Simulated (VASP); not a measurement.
# Bi2Te3 in VASP: relaxation of the atoms with PBEsol

Aim: the relaxation of the atoms of Bi2Te3 with PBEsol.

All numbers are computed with VASP 6.6.1; they aren't measurements. Logs are shortened: lines on timing, memory, paths and dates and some standing lists are left out, and cuts for length are marked.

## (1) The cell of the first run

The cell holds a slab with vacuum, 10 atoms: a = 4.484 Å, b = 4.484 Å, c = 31.661 Å, α = 90.00°, β = 90.00°, γ = 120.00°.

## (2) Relaxation of the atoms, PBEsol

The input, INCAR:

```
SYSTEM = Bi2Te3
PREC = Accurate
ENCUT = 450
EDIFF = 1E-7
ISMEAR = 0
SIGMA = 0.1
LREAL = .False.
LASPH = .True.
NELM = 120
ALGO = Normal
ISIF = 2
LWAVE = .False.
LCHARG = .False.
LDIPOL = .True.
IDIPOL = 3
DIPOL = 0.5 0.5 0.500
GGA = PS
IBRION = 2
NSW = 80
EDIFFG = -0.02
GGA_COMPAT = .False.
NELMIN = 4
NELMDL = -8
KPAR = 4
```

The input, KPOINTS:

```
Automatic mesh
0
Gamma
  9 9 1
  0 0 0
```

The input, POSCAR:

```
Bi2Te3
1.0
    4.4838309880      0.0000000000      0.0000000000
   -2.2419154940      3.8831115419      0.0000000000
    0.0000000000      0.0000000000     31.6614236096
Te Bi
6 4
Direct
    0.3333333333      0.6666666667      0.2368813258
    0.6666666667      0.3333333333      0.2945582454
    0.6666666667      0.3333333333      0.4711628239
    0.0000000000      0.0000000000      0.5288371761
    0.3333333333      0.6666666667      0.5865140957
    0.3333333333      0.6666666667      0.7631186742
    0.0000000000      0.0000000000      0.3527638117
    0.3333333333      0.6666666667      0.4130052277
    0.6666666667      0.3333333333      0.6447196620
    0.0000000000      0.0000000000      0.7049610781
```

Potentials or basis: VASP PAW PBE potentials, release 64 (Te, Bi_d).

On the command line:

```sh
$ cat potpaw_PBE.64/Te/POTCAR potpaw_PBE.64/Bi_d/POTCAR > POTCAR
$ mpirun -np 4 vasp_std > vasp.out
```

OUTCAR:

```text
SYSTEM = Bi2Te3
   PREC = Accurate
   ENCUT = 450
   EDIFF = 1E-7
   ISMEAR = 0
   LREAL = .False.
   LASPH = .True.
   NELM = 120
   ISIF = 2
   GGA = PS
   IBRION = 2
   NSW = 80
   EDIFFG = -0.02
   NELMIN = 4
   NELMDL = -8

 ion  position               nearest neighbor table
   1  0.333  0.667  0.237-   2 3.17   2 3.17   2 3.17
   2  0.667  0.333  0.295-   1 3.17   1 3.17   1 3.17   7 3.18   7 3.18   7 3.18
   3  0.667  0.333  0.471-   4 3.17   4 3.17   4 3.17   8 3.18   8 3.18   8 3.18
   4  0.000  0.000  0.529-   3 3.17   3 3.17   3 3.17   5 3.17   5 3.17   5 3.17
   5  0.333  0.667  0.587-   4 3.17   4 3.17   4 3.17   9 3.18   9 3.18   9 3.18
   6  0.333  0.667  0.763-  10 3.18  10 3.18  10 3.18
   7  0.000  0.000  0.353-   2 3.18   2 3.18   2 3.18   8 3.22   8 3.22   8 3.22
   8  0.333  0.667  0.413-   3 3.18   3 3.18   3 3.18   7 3.22   7 3.22   7 3.22
   9  0.667  0.333  0.645-   5 3.18   5 3.18   5 3.18  10 3.22  10 3.22  10 3.22
  10  0.000  0.000  0.705-   6 3.18   6 3.18   6 3.18   9 3.22   9 3.22   9 3.22

  LATTYP: Found a hexagonal cell.
 ALAT       =     4.4838309880
 C/A-ratio  =     7.0612437655

  Lattice vectors:

 A1 = (   4.4838309880,   0.0000000000,   0.0000000000)
 A2 = (  -2.2419154940,   3.8831115419,   0.0000000000)
 A3 = (   0.0000000000,   0.0000000000,  31.6614236096)

Analysis of symmetry for initial positions (statically):
=====================================================================
 Subroutine PRICEL returns:
 Original cell was already a primitive cell.

 Routine SETGRP: Setting up the symmetry group for a
 hexagonal supercell.

 Subroutine GETGRP returns: Found  6 space group operations
 (whereof  6 operations were pure point group operations)
 out of a pool of 24 trial point group operations.

The static configuration has the point symmetry C_3v.

Analysis of symmetry for dynamics (positions and initial velocities):
=====================================================================
 Subroutine PRICEL returns:
 Original cell was already a primitive cell.

 Routine SETGRP: Setting up the symmetry group for a
 hexagonal supercell.

 Subroutine GETGRP returns: Found  6 space group operations
 (whereof  6 operations were pure point group operations)
 out of a pool of 24 trial point group operations.

The dynamic configuration has the point symmetry C_3v.

 Subroutine INISYM returns: Found  6 space group operations
 (whereof  6 operations are pure point group operations),
 and found     1 'primitive' translations

[... 130 lines left out ...]
 Gauss-broadening in eV      SIGMA  =   0.10
  energy-cutoff  :      450.00
  volume of cell :      551.26
 maximum number of plane-waves:     11995
 NGX is ok and might be reduce to    32

--------------------------------------- Ionic step        1  -------------------------------------------

 number of electron      96.0000007 magnetization

 Free energy of the ion-electron system (eV)
  ---------------------------------------------------
  ext. energy  EPLUGINS =         0.00000000
  ---------------------------------------------------
  free energy    TOTEN  =       -37.41046074 eV

  energy without entropy =      -37.39966122  energy(sigma->0) =      -37.40506098

------------------------ aborting loop because EDIFF is reached ----------------------------------------

  FORCE on cell =-STRESS in cart. coord.  units (eV):
  Direction    XX          YY          ZZ          XY          YZ          ZX
  --------------------------------------------------------------------------------------
  -------------------------------------------------------------------------------------
  Total       -3.8315784     -3.8315784     -1.1492272      0.0000000      0.0000000      0.0000000
  in kB      -11.1359880    -11.1359880     -3.3400805      0.0000000      0.0000000      0.0000000
  external PRESSURE =      -8.5373522 kB  Pullay stress =       0.0000000 kB
[... 113 lines left out ...]
  FREE ENERGIE OF THE ION-ELECTRON SYSTEM (eV)
  ---------------------------------------------------
  free  energy   TOTEN  =       -37.6043262322 eV

  energy  without entropy=      -37.5876174558  energy(sigma->0) =      -37.59597184

 dipolmoment           0.000000      0.000000      0.017694 electrons x Angstroem

 vacuum level on the upper side and lower side of the slab       (xc-potential included)        -0.306        -0.010

[... ionic steps 4 to 13 ...]

--------------------------------------- Ionic step       14  -------------------------------------------

 number of electron      95.9999992 magnetization

------------------------ aborting loop because EDIFF is reached ----------------------------------------
[... 83 lines left out ...]
--------------------------------------- Ionic step       16  -------------------------------------------

 number of electron      95.9999997 magnetization

 dipolmoment           0.000000      0.000000     -0.034226 electrons x Angstroem

 Free energy of the ion-electron system (eV)
  ---------------------------------------------------
  ext. energy  EPLUGINS =         0.00000000
  ---------------------------------------------------
  free energy    TOTEN  =       -37.63451209 eV

  energy without entropy =      -37.62078210  energy(sigma->0) =      -37.62764709

 E-fermi :   1.7532     XC(G=0):  -6.1880

 val. band max:        1.6733765436   @ k =   0.2222   0.2222   0.0000
 cond. band min:       1.7842171614   @ k =   0.1111   0.0000   0.0000
 fundamental gap:      0.1108406179
 Fermi energy:         1.7531898894

 k-point     1 :       0.0000    0.0000    0.0000
  band No.  band energies     occupation
      1     -21.3186      2.00000
      2     -21.3186      2.00000
      3     -21.2947      2.00000
      4     -21.2947      2.00000
      5     -21.2889      2.00000
      6     -21.0874      2.00000
[... 709 lines left out ...]
     56       5.4761      0.00000
     57       5.4962      0.00000

------------------------ aborting loop because EDIFF is reached ----------------------------------------

 vacuum level on the upper side and lower side of the slab       (xc-potential included)        -0.254         0.098

  FORCE on cell =-STRESS in cart. coord.  units (eV):
  Direction    XX          YY          ZZ          XY          YZ          ZX
  --------------------------------------------------------------------------------------
  -------------------------------------------------------------------------------------
  Total       -3.4934298     -3.4934298      0.0054553     -0.0000000     -0.0000000      0.0000000
  in kB      -10.1532030    -10.1532030      0.0158550     -0.0000000     -0.0000000      0.0000000
  external PRESSURE =      -6.7635170 kB  Pullay stress =       0.0000000 kB
[... 25 lines left out ...]
  FREE ENERGIE OF THE ION-ELECTRON SYSTEM (eV)
  ---------------------------------------------------
  free  energy   TOTEN  =       -37.6345120913 eV

  energy  without entropy=      -37.6207820965  energy(sigma->0) =      -37.62764709

 reached required accuracy - stopping structural energy minimisation

 vacuum level on the upper side and lower side of the slab         6.537         6.896
```

OSZICAR:

```text
N       E                     dE             d eps       ncg     rms          rms(c)
DAV:   1     0.834868878819E+03    0.83487E+03   -0.39558E+04  1656   0.133E+03
[... 343 lines left out ...]
DAV:   6    -0.376345221701E+02    0.91483E-04   -0.55431E-05  1659   0.458E-02    0.272E-02
DAV:   7    -0.376345132841E+02    0.88860E-05   -0.33367E-05  1760   0.214E-02    0.160E-02
DAV:   8    -0.376345124636E+02    0.82050E-06   -0.90367E-06  1415   0.962E-03    0.100E-02
DAV:   9    -0.376345122436E+02    0.22005E-06   -0.10556E-06  1664   0.406E-03    0.921E-03
DAV:  10    -0.376345125274E+02   -0.28382E-06   -0.96866E-07  1508   0.875E-03    0.916E-03
DAV:  11    -0.376345121383E+02    0.38904E-06   -0.91040E-07  1392   0.500E-03    0.101E-02
DAV:  12    -0.376345120913E+02    0.47090E-07   -0.18488E-07   978   0.235E-03
  16 F= -.37634512E+02 E0= -.37627647E+02  d E =-.140063E-03
```

Run time: 58 min. Hardware: 4 MPI ranks of Intel Xeon Platinum 8259CL at 2.50GHz (Skylake/Cascade Lake), shared host; peak memory 0.73 GiB.

Results:

```
Free energy                  : -37.6345 eV
Energy gained by relaxing    : 22.4 meV/atom
Ionic steps                  : 16
Largest force after relaxing : 0.016 eV/Å
Band gap on the k mesh       : zero (bands 48 and 49 overlap by 0.25 eV)
```

Forces on the atoms (eV/Å):
```
Te   0.000  0.000 -0.010
Te   0.000  0.000  0.004
Te   0.000  0.000  0.001
Te   0.000  0.000  0.016
Te   0.000  0.000 -0.005
Te   0.000  0.000 -0.008
Bi   0.000  0.000 -0.004
Bi   0.000  0.000 -0.001
Bi   0.000  0.000  0.015
Bi   0.000  0.000 -0.008
```

Step by step:
```tsv
step	energy change (eV)	largest force (eV/Å)	pressure (GPa)
1	0.0000	0.8792	-0.85
2	-0.1085	0.5784	-0.75
3	-0.1939	0.2421	-0.40
4	-0.1943	0.2529	-0.43
5	-0.2043	0.1585	-0.42
6	-0.2103	0.1197	-0.39
7	-0.2130	0.0888	-0.40
8	-0.2153	0.0654	-0.40
9	-0.2170	0.0564	-0.41
10	-0.2180	0.0744	-0.43
11	-0.2195	0.0423	-0.46
12	-0.2202	0.0898	-0.50
13	-0.2216	0.0719	-0.54
14	-0.2237	0.0270	-0.64
15	-0.2239	0.0279	-0.68
16	-0.2241	0.0164	-0.68
```

Final structure:
```
Te Bi
1.0
     4.48383    0.00000    0.00000
    -2.24192    3.88311    0.00000
     0.00000    0.00000   31.66142
Te Bi
6 4
Cartesian
  0.0000 2.5887 7.5259
  2.2419 1.2944 9.2174
  2.2419 1.2944 14.7690
  0.0000 0.0000 16.8748
  0.0000 2.5887 18.6354
  0.0000 2.5887 24.2070
  0.0000 0.0000 10.9731
  0.0000 2.5887 13.0296
  2.2419 1.2944 20.4191
  0.0000 0.0000 22.5457
```

Levels at points of the mesh, in eV from the Fermi level:
| k point | band 44 | band 45 | band 46 | band 47 | band 48 | band 49 | band 50 | band 51 | band 52 | band 53 |
| --- | --- | --- | --- | --- | --- | --- | --- | --- | --- | --- |
| (0.00, 0.00, 0.00) | -0.83 | -0.83 | -0.76 | -0.49 | -0.49 | -0.33 | 0.33 | 0.33 | 0.34 | 0.75 |

Caveat: the PAW data sets were made with another functional, which shifts forces and pressure a little; spin-orbit coupling is left out, which moves the levels of the heavy elements.

The gap in the log of VASP goes by the Fermi energy; the results here count the filled bands.